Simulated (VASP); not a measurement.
# P (Im-3m) in VASP: notebook, part 2 of 2

VASP 6.6.1. The steps go on from the part before.

**3. Electric field gradients, PBE**

Contents of INCAR:

```
SYSTEM = P
PREC     = Accurate       ! precision mode
ENCUT    = 520            ! plane-wave cutoff, eV
EDIFF    = 1E-8           ! SCF threshold, eV
ISMEAR   = -1             ! smearing method
SIGMA    = 0.03           ! smearing width, eV
LREAL    = .False.        ! projectors in reciprocal space
LASPH    = .True.         ! aspherical terms in the spheres
NELM     = 60             ! most SCF steps
ALGO     = Normal         ! electronic algorithm
ISIF     = 2              ! what is computed and relaxed
LWAVE    = .False.        ! write WAVECAR
LCHARG   = .False.        ! write CHGCAR
GGA      = PE             ! functional
LEFG     = .True.       
NBANDS   = 8              ! bands
```

Contents of KPOINTS:

```
regular mesh
0
Gamma
  16 16 16
  0 0 0
```

Contents of POSCAR:

```
P
1.0
   -1.5273685236      1.5273685236      1.5273685236
    1.5273685236     -1.5273685236      1.5273685236
    1.5273685236      1.5273685236     -1.5273685236
P
1
Direct
    0.0000000000      0.0000000000      0.0000000000
```

Potentials or basis: VASP PAW PBE potentials, release 64 (P).

Started as:

```console
> cat potpaw_PBE.64/P/POTCAR > POTCAR
> mpirun -np 1 vasp_std > vasp.out
```

OUTCAR:

```text
SYSTEM = P
   PREC = Accurate
   ENCUT = 520
   EDIFF = 1E-8
   ISMEAR = -1
   LREAL = .False.
   LASPH = .True.
   NELM = 60
   ISIF = 2
   GGA = PE

 ion  position               nearest neighbor table
   1  0.000  0.000  0.000-

  LATTYP: Found a body centered cubic cell.
 ALAT       =     3.0547370472

  Lattice vectors:

 A1 = (  -1.5273685236,   1.5273685236,   1.5273685236)
 A2 = (   1.5273685236,  -1.5273685236,   1.5273685236)
 A3 = (   1.5273685236,   1.5273685236,  -1.5273685236)

Analysis of symmetry for initial positions (statically):
=====================================================================
 Subroutine PRICEL returns:
 Original cell was already a primitive cell.

 Routine SETGRP: Setting up the symmetry group for a
 body centered cubic supercell.

 Subroutine GETGRP returns: Found 48 space group operations
 (whereof 48 operations were pure point group operations)
 out of a pool of 48 trial point group operations.

The static configuration has the point symmetry O_h .

Analysis of symmetry for dynamics (positions and initial velocities):
=====================================================================
 Subroutine PRICEL returns:
 Original cell was already a primitive cell.

 Routine SETGRP: Setting up the symmetry group for a
 body centered cubic supercell.

 Subroutine GETGRP returns: Found 48 space group operations
 (whereof 48 operations were pure point group operations)
 out of a pool of 48 trial point group operations.

The dynamic configuration has the point symmetry O_h .

 Subroutine INISYM returns: Found 48 space group operations
 (whereof 48 operations are pure point group operations),
 and found     1 'primitive' translations

----------------------------------------------------------------------------------------

                                     Primitive cell

  volume of cell :      14.2525

  direct lattice vectors                    reciprocal lattice vectors
    -1.527368524  1.527368524  1.527368524     0.000000000  0.327360419  0.327360419
     1.527368524 -1.527368524  1.527368524     0.327360419  0.000000000  0.327360419
     1.527368524  1.527368524 -1.527368524     0.327360419  0.327360419  0.000000000

  length of vectors
     2.645479885  2.645479885  2.645479885     0.462957544  0.462957544  0.462957544

  position of ions in fractional coordinates (direct lattice)
     0.000000000  0.000000000  0.000000000

  ion indices of the primitive-cell ions
   primitive index   ion index
                 1           1

----------------------------------------------------------------------------------------

 KPOINTS: regular mesh

Automatic generation of k-mesh.
 Grid dimensions read from file:
 generate k-points for:   16   16   16

 Generating k-lattice:

[... 64 lines left out ...]
   NSW    =      0    number of steps for IOM
   IBRION =     -1    ionic relax: 0-MD 1-quasi-New 2-CG
   NFREE  =      0    steps in history (QN), initial steepest desc. (CG)
   ISIF   =      2    stress and relaxation
   ISYM   =      2    0-nonsym 1-usesym 2-fastsym
   POTIM  = 0.5000    time-step for ionic-motion
   TEBEG  =    0.0;   TEEND  =   0.0 temperature during run
   PSTRESS=    0.0 pullay stress
   NELECT =       5.0000    total number of electrons
   NUPDOWN=      -1.0000    fix difference up-down
   EMIN   =  10.00;   EMAX   =-10.00  energy-range for DOS
   EFERMI =   0.00;   METHOD = LEGACY
   ISMEAR =    -1;   SIGMA  =   0.03  broadening in eV -4-tet -1-fermi 0-gaus
   EFERMI_NEDOS =   21; number of points for ismear=-14 and -15
   IALGO  =     38    algorithm
   IMIX   =      4    mixing-type and parameters
     AMIX     =   0.40;   BMIX     =  1.00
     AMIX_MAG =   1.60;   BMIX_MAG =  1.00
  volume/ion in A,a.u.               =      14.25        96.18
  Fermi-wavevector in a.u.,A,eV,Ry     =   1.154607  2.181892 18.138175  1.333118
  Thomas-Fermi vector in A             =   2.291243
   LORBIT       =      0    0 simple, 1 ext, 2 COOP (PROOUT), +10 PAW based schemes
   GGA     = PE    functional components
   LHFCALC =     F    Hartree Fock is set to
   AEXX    =    0.0000 exact exchange contribution
   IVDW    =     0    specifies the selected vdW correction
   LEPSILON=     F    determine dielectric tensor
   LRPA    =     F    only Hartree local field effects (RPA)
 non-spin polarized calculation
  energy-cutoff  :      520.00
  volume of cell :       14.25
 maximum number of plane-waves:       402
   NGX =  9   NGY =  9   NGZ =  9

 number of electron       5.0000002 magnetization

 Free energy of the ion-electron system (eV)
  ---------------------------------------------------
  ext. energy  EPLUGINS =         0.00000000
  ---------------------------------------------------
  free energy    TOTEN  =        -4.68037012 eV

  energy without entropy =       -4.67865321  energy(sigma->0) =       -4.67951167

 E-fermi :   9.9567     XC(G=0): -11.5658

 val. band max:        9.9445498683   @ k =  -0.3750   0.4375   0.1250
 cond. band min:       9.9739280104   @ k =  -0.3125   0.3125   0.2500
 fundamental gap:      0.0293781421
 Fermi energy:         9.9567034536

 k-point     1 :       0.0000    0.0000    0.0000
  band No.  band energies     occupation
      1      -6.4541      2.00000
      2      17.1314      0.00000
      3      17.1314      0.00000
      4      17.1314      0.00000
      5      21.9643      0.00000
      6      21.9643      0.00000
      7      21.9643      0.00000
      8      25.9220      0.00000
[... 243 lines left out ...]
 k-point    24 :       0.2500    0.1875   -0.0000
  band No.  band energies     occupation
      1      -2.1985      2.00000
      2       6.8167      2.00000
      3       9.1634      2.00000
      4      13.8748      0.00000
      5      19.9589      0.00000
      6      22.0808      0.00000
      7      25.9707      0.00000
      8      28.0143      0.00000

 [... further k-points ...]

------------------------ aborting loop because EDIFF is reached ----------------------------------------

  FORCE on cell =-STRESS in cart. coord.  units (eV):
  Direction    XX          YY          ZZ          XY          YZ          ZX
  --------------------------------------------------------------------------------------
  -------------------------------------------------------------------------------------
  Total       -0.0147315     -0.0147315     -0.0147315      0.0000000      0.0000000      0.0000000
  in kB       -1.6560169     -1.6560169     -1.6560169      0.0000000      0.0000000      0.0000000
  external PRESSURE =      -1.6560169 kB  Pullay stress =       0.0000000 kB

 VOLUME and BASIS-vectors are now :
 -----------------------------------------------------------------------------
  energy-cutoff  :      520.00
  volume of cell :       14.25
      direct lattice vectors                 reciprocal lattice vectors
    -1.527368524  1.527368524  1.527368524     0.000000000  0.327360419  0.327360419
     1.527368524 -1.527368524  1.527368524     0.327360419  0.000000000  0.327360419
     1.527368524  1.527368524 -1.527368524     0.327360419  0.327360419  0.000000000

 POSITION                                       TOTAL-FORCE (eV/Angst)
 -----------------------------------------------------------------------------------
      0.00000      0.00000      0.00000        -0.000000     -0.000000     -0.000000
 -----------------------------------------------------------------------------------
    total drift:                               -0.000000      0.000000      0.000000

  FREE ENERGIE OF THE ION-ELECTRON SYSTEM (eV)
  ---------------------------------------------------
  free  energy   TOTEN  =        -4.6803701232 eV

  energy  without entropy=       -4.6786532092  energy(sigma->0) =       -4.67951167

 Electric field gradients (V/A^2)
---------------------------------------------------------------------
 ion       V_xx      V_yy      V_zz      V_xy      V_xz      V_yz
---------------------------------------------------------------------
   1       0.000    -0.000    -0.000     0.000     0.000     0.000
---------------------------------------------------------------------

 Electric field gradients after diagonalization (V/A^2)
 (convention: |V_zz| > |V_xx| > |V_yy|)
----------------------------------------------------------------------
 ion       V_xx      V_yy      V_zz     asymmetry (V_yy - V_xx)/ V_zz
----------------------------------------------------------------------
   1      -0.000    -0.000     0.001       0.000
----------------------------------------------------------------------

           NMR quadrupolar parameters

 Cq : quadrupolar parameter    Cq=e*Q*V_zz/h
 eta: asymmetry parameters     (V_yy - V_xx)/ V_zz
 Q  : nuclear electric quadrupole moment in mb (millibarn)
----------------------------------------------------------------------
 ion       Cq(MHz)       eta       Q (mb)
----------------------------------------------------------------------
   1       0.000       0.000       1.000
----------------------------------------------------------------------
```

Wall time 12 s (1 thread of AMD EPYC 7R43 (Zen 3), shared host); peak memory 0.09 GiB.

Results:

| Property | Result |
| --- | --- |
| Free energy | -4.6804 eV |
| Pressure | -0.2 GPa |
| Band gap on the k mesh | zero (an odd number of electrons rules out a gap without spin polarisation) |
| Largest electric field gradient by atom | zero within the noise of the run |

Levels at points of the mesh, in eV from the Fermi level:
```tsv
k point	band 1	band 2	band 3	band 4	band 5	band 6	band 7	band 8
(0.00, 0.00, 0.00)	-16.41	7.17	7.17	7.17	12.01	12.01	12.01	15.97
(0.50, 0.00, 0.00)	-9.96	-7.84	2.46	5.29	7.38	8.24	19.42	19.45
(0.50, 0.50, 0.50)	-4.19	-2.59	-2.59	-2.59	2.44	2.44	23.58	23.58
```
